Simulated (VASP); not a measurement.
# MoSe2 in VASP: settings compared

The runs below take MoSe2 through single point, with LDA, r2SCAN.

All numbers are computed with VASP 6.6.1; they aren't measurements. Logs are shortened: lines on timing, memory, paths and dates and some standing lists are left out, and cuts for length are marked.

### 1 The cell of the first run

The cell holds a slab with vacuum, 3 atoms: a = 3.319 Å, b = 3.319 Å, c = 30.978 Å, α = 90.00°, β = 90.00°, γ = 120.00°.

### 2 Single point, LDA

INCAR reads:

```
SYSTEM = MoSe2
PREC     = Accurate       ! precision mode
ENCUT    = 400            ! plane-wave cutoff, eV
EDIFF    = 1E-6           ! SCF threshold, eV
ISMEAR   = 0              ! smearing method
SIGMA    = 0.01           ! smearing width, eV
LREAL    = .False.        ! projectors in reciprocal space
LASPH    = .True.         ! aspherical terms in the spheres
NELM     = 120            ! most SCF steps
ALGO     = Normal         ! electronic algorithm
ISIF     = 2              ! what is computed and relaxed
LWAVE    = .False.        ! write WAVECAR
LCHARG   = .False.        ! write CHGCAR
LDIPOL   = .True.       
IDIPOL   = 3            
DIPOL    = 0.5 0.5 0.291
NBANDS   = 20             ! bands
GGA_COMPAT= .False.      
NELMDL   = -8
```

KPOINTS reads:

```
regular mesh
0
Gamma
  12 12 1
  0 0 0
```

POSCAR reads:

```
MoSe2
1.0
    3.3189261268      0.0000000000      0.0000000000
   -1.6594630634      2.8742743391      0.0000000000
    0.0000000000      0.0000000000     30.9777226384
Mo Se
1 2
Direct
    0.3333333333      0.6666666667      0.2905313636
    0.6666666667      0.3333333333      0.3439030858
    0.6666666667      0.3333333333      0.2371596415
```

Potentials or basis: VASP PAW LDA potentials, release 64 (Mo_sv, Se).

Launch:

```console
$ cat potpaw_LDA.64/Mo_sv/POTCAR potpaw_LDA.64/Se/POTCAR > POTCAR
$ mpirun -np 1 vasp_std > vasp.out
```

OUTCAR:

```text
SYSTEM = MoSe2
   PREC = Accurate
   ENCUT = 400
   EDIFF = 1E-6
   ISMEAR = 0
   LREAL = .False.
   LASPH = .True.
   NELM = 120
   ISIF = 2
   NELMDL = -8

 ion  position               nearest neighbor table
   1  0.333  0.667  0.291-   3 2.53   3 2.53   3 2.53   2 2.53   2 2.53   2 2.53
   2  0.667  0.333  0.344-   1 2.53   1 2.53   1 2.53
   3  0.667  0.333  0.237-   1 2.53   1 2.53   1 2.53

  LATTYP: Found a hexagonal cell.
 ALAT       =     3.3189261268
 C/A-ratio  =     9.3336583747

  Lattice vectors:

 A1 = (   3.3189261268,   0.0000000000,   0.0000000000)
 A2 = (  -1.6594630634,   2.8742743391,   0.0000000000)
 A3 = (   0.0000000000,   0.0000000000,  30.9777226384)

Analysis of symmetry for initial positions (statically):
=====================================================================
 Subroutine PRICEL returns:
 Original cell was already a primitive cell.

 Routine SETGRP: Setting up the symmetry group for a
 hexagonal supercell.

 Subroutine GETGRP returns: Found 12 space group operations
 (whereof  6 operations were pure point group operations)
 out of a pool of 24 trial point group operations.

The static configuration has the point symmetry C_3v.
 The point group associated with its full space group is D_3h.

Analysis of symmetry for dynamics (positions and initial velocities):
=====================================================================
 Subroutine PRICEL returns:
 Original cell was already a primitive cell.

 Routine SETGRP: Setting up the symmetry group for a
 hexagonal supercell.

 Subroutine GETGRP returns: Found 12 space group operations
 (whereof  6 operations were pure point group operations)
 out of a pool of 24 trial point group operations.

The dynamic configuration has the point symmetry C_3v.
 The point group associated with its full space group is D_3h.

 Subroutine INISYM returns: Found 12 space group operations
 (whereof  6 operations are pure point group operations),
 and found     1 'primitive' translations

----------------------------------------------------------------------------------------

                                     Primitive cell

  volume of cell :     295.5121

  direct lattice vectors                    reciprocal lattice vectors
     3.318926127  0.000000000  0.000000000     0.301302277  0.173956951  0.000000000
    -1.659463063  2.874274339  0.000000000     0.000000000  0.347913902  0.000000000
     0.000000000  0.000000000 30.977722638     0.000000000  0.000000000  0.032281263

  length of vectors
     3.318926127  3.318926127 30.977722638     0.347913902  0.347913902  0.032281263

  position of ions in fractional coordinates (direct lattice)
     0.333333333  0.666666667  0.290531364
     0.666666667  0.333333333  0.343903086
     0.666666667  0.333333333  0.237159641

  ion indices of the primitive-cell ions
   primitive index   ion index
                 1           1
                 2           2
                 3           3

----------------------------------------------------------------------------------------

 KPOINTS: regular mesh

Automatic generation of k-mesh.
 Grid dimensions read from file:
 generate k-points for:   12   12    1

 Generating k-lattice:

  Cartesian coordinates                     Fractional coordinates (reciprocal lattice)
     0.025108523  0.014496413  0.000000000     0.083333333 -0.000000000  0.000000000
     0.000000000  0.028992825  0.000000000     0.000000000  0.083333333  0.000000000
     0.000000000  0.000000000  0.032281263     0.000000000  0.000000000  1.000000000

  Length of vectors
     0.028992825  0.028992825  0.032281263

  Shift w.r.t. Gamma in fractional coordinates (k-lattice)
     0.000000000  0.000000000  0.000000000

 Subroutine IBZKPT returns following result:
 ===========================================

 Found     19 irreducible k-points:

 Following reciprocal coordinates:
            Coordinates               Weight
  0.000000  0.000000  0.000000      1.000000
  0.083333 -0.000000  0.000000      6.000000
  0.166667  0.000000  0.000000      6.000000
  0.250000  0.000000  0.000000      6.000000
  0.333333  0.000000  0.000000      6.000000
  0.416667  0.000000  0.000000      6.000000
[... 11 lines left out ...]
  0.333333  0.250000  0.000000     12.000000
  0.333333  0.333333  0.000000      2.000000
   k-points           NKPTS =     19   k-points in BZ     NKDIM =     19   number of bands    NBANDS=     20
   number of dos      NEDOS =    301   number of ions     NIONS =      3
   total plane-waves  NPLWV = 120960
   dimension x,y,z NGX =    24 NGY =   24 NGZ =  210
   dimension x,y,z NGXF=    48 NGYF=   48 NGZF=  420
   ions per type =               1   2
   NGX,Y,Z   is equivalent  to a cutoff of  12.02, 12.02, 11.27 a.u.
   NGXF,Y,Z  is equivalent  to a cutoff of  24.04, 24.04, 22.54 a.u.
 SYSTEM =  MoSe2
   PREC   = accura    normal or accurate (medium, high low for compatibility)
   ISTART =      0    job   : 0-new  1-cont  2-samecut
   ICHARG =      2    charge: 1-file 2-atom 10-const
   ISPIN  =      1    spin polarized calculation?
   LNONCOLLINEAR =      F non collinear calculations
   LSORBIT =      F    spin-orbit coupling
   LASPH  =      T    aspherical Exc in radial PAW
   ENCUT  =  400.0 eV  29.40 Ry    5.42 a.u.   5.41  5.41 50.52*2*pi/ulx,y,z
   NELM   =    120;   NELMIN=  2; NELMDL= -8     # of ELM steps
   EDIFF  = 0.1E-05   stopping-criterion for ELM
   LREAL  =      F    real-space projection
   EDIFFG = 0.1E-04   stopping-criterion for IOM
   NSW    =      0    number of steps for IOM
   IBRION =     -1    ionic relax: 0-MD 1-quasi-New 2-CG
   NFREE  =      0    steps in history (QN), initial steepest desc. (CG)
   ISIF   =      2    stress and relaxation
   ISYM   =      2    0-nonsym 1-usesym 2-fastsym
   POTIM  = 0.5000    time-step for ionic-motion
   TEBEG  =    0.0;   TEEND  =   0.0 temperature during run
   PSTRESS=    0.0 pullay stress
   NELECT =      26.0000    total number of electrons
   NUPDOWN=      -1.0000    fix difference up-down
   EMIN   =  10.00;   EMAX   =-10.00  energy-range for DOS
   EFERMI =   0.00;   METHOD = LEGACY
   ISMEAR =     0;   SIGMA  =   0.01  broadening in eV -4-tet -1-fermi 0-gaus
   EFERMI_NEDOS =   21; number of points for ismear=-14 and -15
   IALGO  =     38    algorithm
   IMIX   =      4    mixing-type and parameters
     AMIX     =   0.40;   BMIX     =  1.00
     AMIX_MAG =   1.60;   BMIX_MAG =  1.00
  volume/ion in A,a.u.               =      98.50       664.74
  Fermi-wavevector in a.u.,A,eV,Ry     =   0.728128  1.375962  7.213399  0.530170
  Thomas-Fermi vector in A             =   1.819523
   LORBIT       =      0    0 simple, 1 ext, 2 COOP (PROOUT), +10 PAW based schemes
   GGA     = CA    functional components
   LHFCALC =     F    Hartree Fock is set to
   AEXX    =    0.0000 exact exchange contribution
   IVDW    =     0    specifies the selected vdW correction
   LEPSILON=     F    determine dielectric tensor
   LRPA    =     F    only Hartree local field effects (RPA)
 non-spin polarized calculation
 Gauss-broadening in eV      SIGMA  =   0.01
  energy-cutoff  :      400.00
  volume of cell :      295.51
 maximum number of plane-waves:      5467
 NGX is ok and might be reduce to    24
   NGX = 11   NGY = 11   NGZ =101

 dipolmoment           0.000000      0.000000     -0.000000 electrons x Angstroem

 number of electron      25.9999997 magnetization

 dipolmoment           0.000000      0.000000      0.000000 electrons x Angstroem

 Free energy of the ion-electron system (eV)
  ---------------------------------------------------
  ext. energy  EPLUGINS =         0.00000000
  ---------------------------------------------------
  free energy    TOTEN  =       -22.46509479 eV

  energy without entropy =      -22.46509479  energy(sigma->0) =      -22.46509479

 E-fermi :  -3.0325     XC(G=0):  -2.6263

 val. band max:       -3.2526900197   @ k =   0.3333   0.3333   0.0000
 cond. band min:      -1.8193048592   @ k =   0.3333   0.3333   0.0000
 fundamental gap:      1.4333851606
 Fermi energy:        -3.0325088123

 k-point     1 :       0.0000    0.0000    0.0000
  band No.  band energies     occupation
      1     -63.6996      2.00000
      2     -38.0454      2.00000
      3     -37.8739      2.00000
      4     -37.8739      2.00000
      5     -17.4252      2.00000
      6     -16.3786      2.00000
[... 12 lines left out ...]
     19       2.0075      0.00000
     20       2.3868      0.00000

 k-point     2 :       0.0833   -0.0000    0.0000
  band No.  band energies     occupation
      1     -63.6981      2.00000
      2     -38.0420      2.00000
      3     -37.8908      2.00000
      4     -37.8778      2.00000
      5     -17.3324      2.00000
      6     -16.3296      2.00000
[... 12 lines left out ...]
     19       2.1401      0.00000
     20       2.5355      0.00000

 k-point     3 :       0.1667    0.0000    0.0000
  band No.  band energies     occupation
      1     -63.6940      2.00000
      2     -38.0323      2.00000
      3     -37.9367      2.00000
      4     -37.8882      2.00000
      5     -17.0672      2.00000
      6     -16.1899      2.00000
[... 12 lines left out ...]
     19       2.5142      0.00000
     20       2.9247      0.00000

 k-point     4 :       0.2500    0.0000    0.0000
  band No.  band energies     occupation
      1     -63.6884      2.00000
      2     -38.0191      2.00000
      3     -37.9989      2.00000
      4     -37.9026      2.00000
      5     -16.6714      2.00000
      6     -15.9828      2.00000
[... 12 lines left out ...]
     19       3.0923      0.00000
     20       3.5481      0.00000

 k-point     5 :       0.3333    0.0000    0.0000
  band No.  band energies     occupation
      1     -63.6828      2.00000
      2     -38.0604      2.00000
      3     -38.0060      2.00000
      4     -37.9169      2.00000
      5     -16.2229      2.00000
      6     -15.7525      2.00000
[... 12 lines left out ...]
     19       3.7499      0.00000
     20       3.9537      0.00000

 k-point     6 :       0.4167    0.0000    0.0000
  band No.  band energies     occupation
      1     -63.6787      2.00000
      2     -38.1050      2.00000
      3     -37.9963      2.00000
      4     -37.9273      2.00000
      5     -15.8466      2.00000
      6     -15.5649      2.00000
[... 12 lines left out ...]
     19       3.9489      0.00000
     20       4.0478      0.00000

 k-point     7 :       0.5000    0.0000    0.0000
  band No.  band energies     occupation
      1     -63.6772      2.00000
      2     -38.1213      2.00000
      3     -37.9927      2.00000
      4     -37.9312      2.00000
      5     -15.6949      2.00000
      6     -15.4914      2.00000
[... 12 lines left out ...]
     19       4.1167      0.00000
     20       4.1909      0.00000
[... 162 lines left out ...]
 k-point    15 :       0.3333    0.1667    0.0000
  band No.  band energies     occupation
      1     -63.6772      2.00000
      2     -38.0904      2.00000
      3     -37.9927      2.00000
      4     -37.9630      2.00000
      5     -15.7181      2.00000
      6     -15.4867      2.00000
[... 12 lines left out ...]
     19       4.7034      0.00000
     20       4.7460      0.00000

 k-point    16 :       0.4167    0.1667    0.0000
  band No.  band energies     occupation
      1     -63.6759      2.00000
      2     -38.1012      2.00000
      3     -37.9897      2.00000
      4     -37.9697      2.00000
      5     -15.5857      2.00000
      6     -15.4196      2.00000
[... 12 lines left out ...]
     19       5.1064      0.00000
     20       5.2564      0.00000

 k-point    17 :       0.2500    0.2500    0.0000
  band No.  band energies     occupation
      1     -63.6772      2.00000
      2     -38.0758      2.00000
      3     -37.9927      2.00000
      4     -37.9778      2.00000
      5     -15.7257      2.00000
      6     -15.4852      2.00000
[... 12 lines left out ...]
     19       4.4732      0.00000
     20       4.7599      0.00000

 k-point    18 :       0.3333    0.2500    0.0000
  band No.  band energies     occupation
      1     -63.6752      2.00000
      2     -38.0791      2.00000
      3     -38.0023      2.00000
      4     -37.9879      2.00000
      5     -15.5224      2.00000
      6     -15.3765      2.00000
[... 12 lines left out ...]
     19       4.2698      0.00000
     20       5.3079      0.00000

 k-point    19 :       0.3333    0.3333    0.0000
  band No.  band energies     occupation
      1     -63.6744      2.00000
      2     -38.0614      2.00000
      3     -38.0303      2.00000
      4     -37.9861      2.00000
      5     -15.4495      2.00000
      6     -15.3340      2.00000
[... 12 lines left out ...]
     19       3.5543      0.00000
     20       5.6408      0.00000

------------------------ aborting loop because EDIFF is reached ----------------------------------------

 vacuum level on the upper side and lower side of the slab       (xc-potential included)        -0.007        -0.007

  FORCE on cell =-STRESS in cart. coord.  units (eV):
  Direction    XX          YY          ZZ          XY          YZ          ZX
  --------------------------------------------------------------------------------------
  -------------------------------------------------------------------------------------
  Total       -2.2584245     -2.2584245     -1.1972638      0.0000000      0.0000000      0.0000000
  in kB      -12.2444947    -12.2444947     -6.4912023      0.0000000      0.0000000      0.0000000
  external PRESSURE =     -10.3267306 kB  Pullay stress =       0.0000000 kB

 VOLUME and BASIS-vectors are now :
 -----------------------------------------------------------------------------
  energy-cutoff  :      400.00
  volume of cell :      295.51
      direct lattice vectors                 reciprocal lattice vectors
     3.318926127  0.000000000  0.000000000     0.301302277  0.173956951  0.000000000
    -1.659463063  2.874274339  0.000000000     0.000000000  0.347913902  0.000000000
     0.000000000  0.000000000 30.977722638     0.000000000  0.000000000  0.032281263

 POSITION                                       TOTAL-FORCE (eV/Angst)
 -----------------------------------------------------------------------------------
     -0.00000      1.91618      9.00000        -0.000000      0.000000      0.000000
      1.65946      0.95809     10.65333         0.000000     -0.000000     -0.333824
      1.65946      0.95809      7.34667         0.000000     -0.000000      0.333824
 -----------------------------------------------------------------------------------
    total drift:                               -0.000000      0.000000     -0.000020

  FREE ENERGIE OF THE ION-ELECTRON SYSTEM (eV)
  ---------------------------------------------------
  free  energy   TOTEN  =       -22.4650947921 eV

  energy  without entropy=      -22.4650947921  energy(sigma->0) =      -22.46509479

 vacuum level on the upper side and lower side of the slab         2.384         2.384
```

Wall time 87 s (1 thread of Intel Xeon 8481C, shared host); peak memory 0.29 GiB.

Results:

- Free energy: -22.4651 eV
- Largest force: 0.334 eV/Å
- Band gap on the k mesh: 1.43 eV

Forces on the atoms (eV/Å):
```
Mo   0.000  0.000  0.000
Se   0.000  0.000 -0.334
Se   0.000  0.000  0.334
```

### 3 Single point, r2SCAN

POSCAR is that of step 2.

INCAR.step1 reads:

```
SYSTEM = MoSe2
PREC     = Accurate       ! precision mode
ENCUT    = 440            ! plane-wave cutoff, eV
ISMEAR   = 0              ! smearing method
SIGMA    = 0.01           ! smearing width, eV
LREAL    = .False.        ! projectors in reciprocal space
LASPH    = .True.         ! aspherical terms in the spheres
NELM     = 120            ! most SCF steps
LDIPOL   = .True.       
IDIPOL   = 3            
DIPOL    = 0.5 0.5 0.291
NBANDS   = 20             ! bands
GGA      = PE             ! functional
ALGO     = Normal         ! electronic algorithm
EDIFF    = 1E-5           ! SCF threshold, eV
LWAVE    = .True.         ! write WAVECAR
LCHARG   = .False.        ! write CHGCAR
GGA_COMPAT= .False.      
NELMDL   = -8
```

INCAR.step2 reads:

```
SYSTEM = MoSe2
PREC     = Accurate       ! precision mode
ENCUT    = 440            ! plane-wave cutoff, eV
EDIFF    = 1E-6           ! SCF threshold, eV
ISMEAR   = 0              ! smearing method
SIGMA    = 0.01           ! smearing width, eV
LREAL    = .False.        ! projectors in reciprocal space
LASPH    = .True.         ! aspherical terms in the spheres
NELM     = 120            ! most SCF steps
ALGO     = Normal         ! electronic algorithm
ISIF     = 2              ! what is computed and relaxed
LWAVE    = .False.        ! write WAVECAR
LCHARG   = .True.         ! write CHGCAR
LDIPOL   = .True.       
IDIPOL   = 3            
DIPOL    = 0.5 0.5 0.291
METAGGA  = R2SCAN         ! meta-GGA
LMIXTAU  = .True.       
LELF     = .True.         ! ELF
LVHAR    = .True.       
LVACPOTAV= .True.       
NBANDS   = 20             ! bands
ISTART   = 1            
GGA_COMPAT= .False.
```

KPOINTS is that of step 2.

Potentials or basis: VASP PAW PBE potentials, release 64 (Mo_sv, Se).

Launch:

```console
$ cat potpaw_PBE.64/Mo_sv/POTCAR potpaw_PBE.64/Se/POTCAR > POTCAR
$ cp INCAR.step1 INCAR
$ mpirun -np 1 vasp_std > vasp.out
$ cp INCAR.step2 INCAR
$ mpirun -np 1 vasp_std > vasp.out
```

It took 8.8 min on 1 thread of Intel Xeon (Emerald Rapids), shared host; peak memory 0.43 GiB.

It converged, with:

| Property | Result |
| --- | --- |
| Free energy | -56.9024 eV |
| Largest force | 0.037 eV/Å |
| Band gap on the k mesh | 1.53 eV |
| Ionisation potential of the upper face | 5.57 eV |

Forces in eV/Å, atoms in the order of the input:
```
Mo   0.000  0.000  0.000
Se   0.000  0.000  0.037
Se   0.000  0.000 -0.037
```

Levels at points of the mesh, in eV from the valence-band top:
| k point | band 9 | band 10 | band 11 | band 12 | band 13 | band 14 | band 15 | band 16 | band 17 | band 18 |
| --- | --- | --- | --- | --- | --- | --- | --- | --- | --- | --- |
| (0.00, 0.00, 0.00) | -2.33 | -1.87 | -1.30 | -1.30 | -0.18 | 2.99 | 2.99 | 3.25 | 3.25 | 5.35 |
| (0.50, 0.00, 0.00) | -3.99 | -2.96 | -1.96 | -0.82 | -0.70 | 1.99 | 2.44 | 3.86 | 4.27 | 5.92 |

Caveat: the PAW data sets were made with another functional, which shifts forces and pressure a little.
